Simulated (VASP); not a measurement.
# Ta2Si (P4mm) in VASP: single point with PBE

Aim: the single point of Ta2Si with PBE.

Everything below comes from runs of VASP 6.6.1. Logs are shortened: lines on timing, memory, paths and dates and some standing lists are left out, and cuts for length are marked.

## (1) The cell of the first run

Symmetry: P4mm, No. 99, tetragonal system. The conventional cell has a = 4.307 Å, b = 4.307 Å, c = 5.725 Å, α = 90.00°, β = 90.00°, γ = 90.00°. Ta (site symmetry 4mm) has 1 Ta at 2.31 Å and 4 Si at 2.32 Å within 3.1 Å. Ta (site symmetry 2mm) has 2 Ta at 2.17 Å and 1 Si at 2.26 Å within 2.9 Å. Within 2.9 Å of Ta (site symmetry 4mm) lie 5 Ta at 2.17 to 2.31 Å. Si (site symmetry 2mm) has 3 Ta at 2.26 to 2.32 Å and 4 Si at 3.05 Å within 3.1 Å.

The cell was built from a structure type or drawn by symmetry, and may not be a known phase.

## (2) Single point, PBE

The input, INCAR:

```
SYSTEM = Ta2Si
ALGO = Fast
EDIFF = 1E-6
ENCUT = 520
GGA = PE
ISIF = 2
ISMEAR = 0
LASPH = .TRUE.
LCHARG = .FALSE.
LREAL = .FALSE.
LWAVE = .FALSE.
NBANDS = 35
NELM = 80
PREC = Accurate
SIGMA = 0.1
```

The input, KPOINTS:

```
k-points
0
G
  4 4 4
  0 0 0
```

The input, POSCAR:

```
Ta2Si
1.0
    4.3069565500      0.0000000000      0.0000000000
    0.0000000000      4.3069565500      0.0000000000
    0.0000000000      0.0000000000      5.7246642900
Ta Si
4 2
Direct
    0.5000000000      0.5000000000      0.5496232100
    0.5000000000      0.0000000000      0.0935257400
    0.0000000000      0.5000000000      0.0935257400
    0.5000000000      0.5000000000      0.1454420200
    0.5000000000      0.0000000000      0.6984324700
    0.0000000000      0.5000000000      0.6984324700
```

Potentials or basis: VASP PAW PBE potentials, release 64 (Ta_pv, Si).

Launch:

```
> cat potpaw_PBE.64/Ta_pv/POTCAR potpaw_PBE.64/Si/POTCAR > POTCAR
> mpirun -np 1 vasp_std > vasp.out
```

OUTCAR:

```text
SYSTEM = Ta2Si
   EDIFF = 1E-6
   ENCUT = 520
   GGA = PE
   ISIF = 2
   ISMEAR = 0
   LASPH = .TRUE.
   LREAL = .FALSE.
   NELM = 80
   PREC = Accurate

 ion  position               nearest neighbor table
   1  0.500  0.500  0.550-   4 2.31   5 2.32   6 2.32   5 2.32   6 2.32   2 3.38   3 3.38   3 3.38
                             2 3.38   4 3.41
   2  0.500  0.000  0.094-   4 2.17   4 2.17   5 2.26   3 3.05   3 3.05   3 3.05   3 3.05   1 3.38
                             1 3.38
   3  0.000  0.500  0.094-   4 2.17   4 2.17   6 2.26   2 3.05   2 3.05   2 3.05   2 3.05   1 3.38
                             1 3.38
   4  0.500  0.500  0.145-   2 2.17   3 2.17   2 2.17   3 2.17   1 2.31   5 3.34   5 3.34   6 3.34
                             6 3.34   1 3.41
   5  0.500  0.000  0.698-   2 2.26   1 2.32   1 2.32   6 3.05   6 3.05   6 3.05   6 3.05   4 3.34
                             4 3.34
   6  0.000  0.500  0.698-   3 2.26   1 2.32   1 2.32   5 3.05   5 3.05   5 3.05   5 3.05   4 3.34
                             4 3.34

  LATTYP: Found a simple tetragonal cell.
 ALAT       =     4.3069565500
 C/A-ratio  =     1.3291669474

  Lattice vectors:

 A1 = (   4.3069565500,   0.0000000000,   0.0000000000)
 A2 = (   0.0000000000,   4.3069565500,   0.0000000000)
 A3 = (   0.0000000000,   0.0000000000,   5.7246642900)

Analysis of symmetry for initial positions (statically):
=====================================================================
 Subroutine PRICEL returns:
 Original cell was already a primitive cell.

 Routine SETGRP: Setting up the symmetry group for a
 simple tetragonal supercell.

 Subroutine GETGRP returns: Found  8 space group operations
 (whereof  8 operations were pure point group operations)
 out of a pool of 16 trial point group operations.

The static configuration has the point symmetry C_4v.

Analysis of symmetry for dynamics (positions and initial velocities):
=====================================================================
 Subroutine PRICEL returns:
 Original cell was already a primitive cell.

 Routine SETGRP: Setting up the symmetry group for a
 simple tetragonal supercell.

 Subroutine GETGRP returns: Found  8 space group operations
 (whereof  8 operations were pure point group operations)
 out of a pool of 16 trial point group operations.

The dynamic configuration has the point symmetry C_4v.

 Subroutine INISYM returns: Found  8 space group operations
 (whereof  8 operations are pure point group operations),
 and found     1 'primitive' translations

----------------------------------------------------------------------------------------

                                     Primitive cell

  volume of cell :     106.1918

  direct lattice vectors                    reciprocal lattice vectors
     4.306956550  0.000000000  0.000000000     0.232182514  0.000000000  0.000000000
     0.000000000  4.306956550  0.000000000     0.000000000  0.232182514  0.000000000
     0.000000000  0.000000000  5.724664290     0.000000000  0.000000000  0.174682732

  length of vectors
     4.306956550  4.306956550  5.724664290     0.232182514  0.232182514  0.174682732

  position of ions in fractional coordinates (direct lattice)
     0.500000000  0.500000000  0.549623210
     0.500000000  0.000000000  0.093525740
     0.000000000  0.500000000  0.093525740
     0.500000000  0.500000000  0.145442020
     0.500000000  0.000000000  0.698432470
     0.000000000  0.500000000  0.698432470

  ion indices of the primitive-cell ions
   primitive index   ion index
                 1           1
                 2           2
                 3           3
                 4           4
                 5           5
                 6           6

----------------------------------------------------------------------------------------

 KPOINTS: k-points

Automatic generation of k-mesh.
 Grid dimensions read from file:
 generate k-points for:    4    4    4

 Generating k-lattice:

  Cartesian coordinates                     Fractional coordinates (reciprocal lattice)
     0.058045629  0.000000000  0.000000000     0.250000000  0.000000000  0.000000000
     0.000000000  0.058045629  0.000000000     0.000000000  0.250000000  0.000000000
     0.000000000  0.000000000  0.043670683     0.000000000  0.000000000  0.250000000

  Length of vectors
     0.058045629  0.058045629  0.043670683

  Shift w.r.t. Gamma in fractional coordinates (k-lattice)
     0.000000000  0.000000000  0.000000000

 Subroutine IBZKPT returns following result:
 ===========================================

 Found     18 irreducible k-points:

 Following reciprocal coordinates:
            Coordinates               Weight
  0.000000  0.000000  0.000000      1.000000
  0.250000  0.000000  0.000000      4.000000
  0.500000  0.000000  0.000000      2.000000
  0.250000  0.250000  0.000000      4.000000
  0.500000  0.250000  0.000000      4.000000
  0.500000  0.500000  0.000000      1.000000
[... 10 lines left out ...]
  0.500000  0.250000  0.500000      4.000000
  0.500000  0.500000  0.500000      1.000000
   k-points           NKPTS =     18   k-points in BZ     NKDIM =     18   number of bands    NBANDS=     35
   number of dos      NEDOS =    301   number of ions     NIONS =      6
   total plane-waves  NPLWV =  49152
   dimension x,y,z NGX =    32 NGY =   32 NGZ =   48
   dimension x,y,z NGXF=    64 NGYF=   64 NGZF=   96
   ions per type =               4   2
   NGX,Y,Z   is equivalent  to a cutoff of  12.35, 12.35, 13.94 a.u.
   NGXF,Y,Z  is equivalent  to a cutoff of  24.70, 24.70, 27.88 a.u.
 SYSTEM =  Ta2Si
   PREC   = accura    normal or accurate (medium, high low for compatibility)
   ISTART =      0    job   : 0-new  1-cont  2-samecut
   ICHARG =      2    charge: 1-file 2-atom 10-const
   ISPIN  =      1    spin polarized calculation?
   LNONCOLLINEAR =      F non collinear calculations
   LSORBIT =      F    spin-orbit coupling
   LASPH  =      T    aspherical Exc in radial PAW
   ENCUT  =  520.0 eV  38.22 Ry    6.18 a.u.   8.01  8.01 10.64*2*pi/ulx,y,z
   NELM   =     80;   NELMIN=  2; NELMDL= -5     # of ELM steps
   EDIFF  = 0.1E-05   stopping-criterion for ELM
   LREAL  =      F    real-space projection
   EDIFFG = 0.1E-04   stopping-criterion for IOM
   NSW    =      0    number of steps for IOM
   IBRION =     -1    ionic relax: 0-MD 1-quasi-New 2-CG
   NFREE  =      0    steps in history (QN), initial steepest desc. (CG)
   ISIF   =      2    stress and relaxation
   ISYM   =      2    0-nonsym 1-usesym 2-fastsym
   POTIM  = 0.5000    time-step for ionic-motion
   TEBEG  =    0.0;   TEEND  =   0.0 temperature during run
   PSTRESS=    0.0 pullay stress
   NELECT =      52.0000    total number of electrons
   NUPDOWN=      -1.0000    fix difference up-down
   EMIN   =  10.00;   EMAX   =-10.00  energy-range for DOS
   EFERMI =   0.00;   METHOD = LEGACY
   ISMEAR =     0;   SIGMA  =   0.10  broadening in eV -4-tet -1-fermi 0-gaus
   EFERMI_NEDOS =   21; number of points for ismear=-14 and -15
   IALGO  =     68    algorithm
   IMIX   =      4    mixing-type and parameters
     AMIX     =   0.40;   BMIX     =  1.00
     AMIX_MAG =   1.60;   BMIX_MAG =  1.00
  volume/ion in A,a.u.               =      17.70       119.44
  Fermi-wavevector in a.u.,A,eV,Ry     =   1.290364  2.438435 22.654238  1.665040
  Thomas-Fermi vector in A             =   2.422200
   LORBIT       =      0    0 simple, 1 ext, 2 COOP (PROOUT), +10 PAW based schemes
   GGA     = PE    functional components
   LHFCALC =     F    Hartree Fock is set to
   AEXX    =    0.0000 exact exchange contribution
   IVDW    =     0    specifies the selected vdW correction
   LEPSILON=     F    determine dielectric tensor
   LRPA    =     F    only Hartree local field effects (RPA)
 non-spin polarized calculation
 RMM-DIIS sequential band-by-band and
 Gauss-broadening in eV      SIGMA  =   0.10
  energy-cutoff  :      520.00
  volume of cell :      106.19
 maximum number of plane-waves:      2880
   NGX = 17   NGY = 17   NGZ = 21

 number of electron      52.0000000 magnetization

 Free energy of the ion-electron system (eV)
  ---------------------------------------------------
  ext. energy  EPLUGINS =         0.00000000
  ---------------------------------------------------
  free energy    TOTEN  =       -40.48758366 eV

  energy without entropy =      -40.46146482  energy(sigma->0) =      -40.47452424

 E-fermi :   5.8588     XC(G=0): -11.4900

 val. band max:        5.8470131542   @ k =   0.5000   0.0000   0.5000
 cond. band min:       5.8933989888   @ k =   0.5000   0.0000   0.0000
 fundamental gap:      0.0463858345
 Fermi energy:         5.8587534901

 k-point     1 :       0.0000    0.0000    0.0000
  band No.  band energies     occupation
      1     -31.3447      2.00000
      2     -31.3447      2.00000
      3     -28.9250      2.00000
      4     -28.1548      2.00000
      5     -28.0327      2.00000
      6     -28.0327      2.00000
[... 27 lines left out ...]
     34      10.7894      0.00000
     35      10.9448      0.00000

 k-point     2 :       0.2500    0.0000    0.0000
  band No.  band energies     occupation
      1     -31.3222      2.00000
      2     -30.6376      2.00000
      3     -28.8422      2.00000
      4     -28.1971      2.00000
      5     -28.0796      2.00000
      6     -28.0644      2.00000
[... 27 lines left out ...]
     34       9.6661      0.00000
     35      10.6432      0.00000

 k-point     3 :       0.5000    0.0000    0.0000
  band No.  band energies     occupation
      1     -31.2992      2.00000
      2     -29.2013      2.00000
      3     -28.7949      2.00000
      4     -28.5407      2.00000
      5     -28.1509      2.00000
      6     -28.0967      2.00000
[... 27 lines left out ...]
     34       9.4045      0.00000
     35      11.2089      0.00000
[... 495 lines left out ...]
 k-point    17 :       0.5000    0.2500    0.5000
  band No.  band energies     occupation
      1     -30.5893      2.00000
      2     -29.1260      2.00000
      3     -28.7299      2.00000
      4     -28.4456      2.00000
      5     -28.2764      2.00000
      6     -28.1729      2.00000
[... 27 lines left out ...]
     34       9.5430      0.00000
     35      10.4545      0.00000

 k-point    18 :       0.5000    0.5000    0.5000
  band No.  band energies     occupation
      1     -29.3398      2.00000
      2     -28.7923      2.00000
      3     -28.6375      2.00000
      4     -28.6375      2.00000
      5     -28.3726      2.00000
      6     -28.3141      2.00000
[... 27 lines left out ...]
     34      10.2320      0.00000
     35      10.9386      0.00000

------------------------ aborting loop because EDIFF is reached ----------------------------------------

  FORCE on cell =-STRESS in cart. coord.  units (eV):
  Direction    XX          YY          ZZ          XY          YZ          ZX
  --------------------------------------------------------------------------------------
  -------------------------------------------------------------------------------------
  Total       50.1798957     50.1798957     39.5281415      0.0000000      0.0000000      0.0000000
  in kB      757.0931775    757.0931775    596.3839864      0.0000000      0.0000000      0.0000000
  external PRESSURE =     703.5234471 kB  Pullay stress =       0.0000000 kB

 VOLUME and BASIS-vectors are now :
 -----------------------------------------------------------------------------
  energy-cutoff  :      520.00
  volume of cell :      106.19
      direct lattice vectors                 reciprocal lattice vectors
     4.306956550  0.000000000  0.000000000     0.232182514  0.000000000  0.000000000
     0.000000000  4.306956550  0.000000000     0.000000000  0.232182514  0.000000000
     0.000000000  0.000000000  5.724664290     0.000000000  0.000000000  0.174682732

 POSITION                                       TOTAL-FORCE (eV/Angst)
 -----------------------------------------------------------------------------------
      2.15348      2.15348      3.14641         0.000000      0.000000      0.669845
      2.15348      0.00000      0.53540        -0.000000      0.000000      4.453537
      0.00000      2.15348      0.53540        -0.000000      0.000000      4.453537
      2.15348      2.15348      0.83261        -0.000000     -0.000000     -4.594693
      2.15348      0.00000      3.99829        -0.000000      0.000000     -2.491113
      0.00000      2.15348      3.99829         0.000000      0.000000     -2.491113
 -----------------------------------------------------------------------------------
    total drift:                                0.000000     -0.000000     -0.000461

  FREE ENERGIE OF THE ION-ELECTRON SYSTEM (eV)
  ---------------------------------------------------
  free  energy   TOTEN  =       -40.4875836584 eV

  energy  without entropy=      -40.4614648181  energy(sigma->0) =      -40.47452424
```

Run time: 2.3 min. Hardware: 1 thread of AMD EPYC 7R13, shared host; peak memory 0.2 GiB.

Results:

- Free energy: -40.4876 eV
- Pressure: 70.4 GPa
- Largest force: 4.595 eV/Å
- Band gap on the k mesh: zero (bands 26 and 27 overlap by 0.61 eV)

Forces in eV/Å, atoms in the order of the input:
```
Ta   0.000  0.000  0.670
Ta   0.000  0.000  4.454
Ta   0.000  0.000  4.454
Ta   0.000  0.000 -4.595
Si   0.000  0.000 -2.491
Si   0.000  0.000 -2.491
```

Stress tensor (GPa, compression positive):
```
75.71  0.00  0.00
 0.00 75.71  0.00
 0.00  0.00 59.64
```

Caveat: the k points lie up to 0.36 Å⁻¹ apart, too coarse for converged energies and pressures of a metal; spin-orbit coupling is left out, which moves the levels of the heavy elements; forces of over 1 eV/Å act on the atoms, so gaps and moduli don't describe the material at rest.
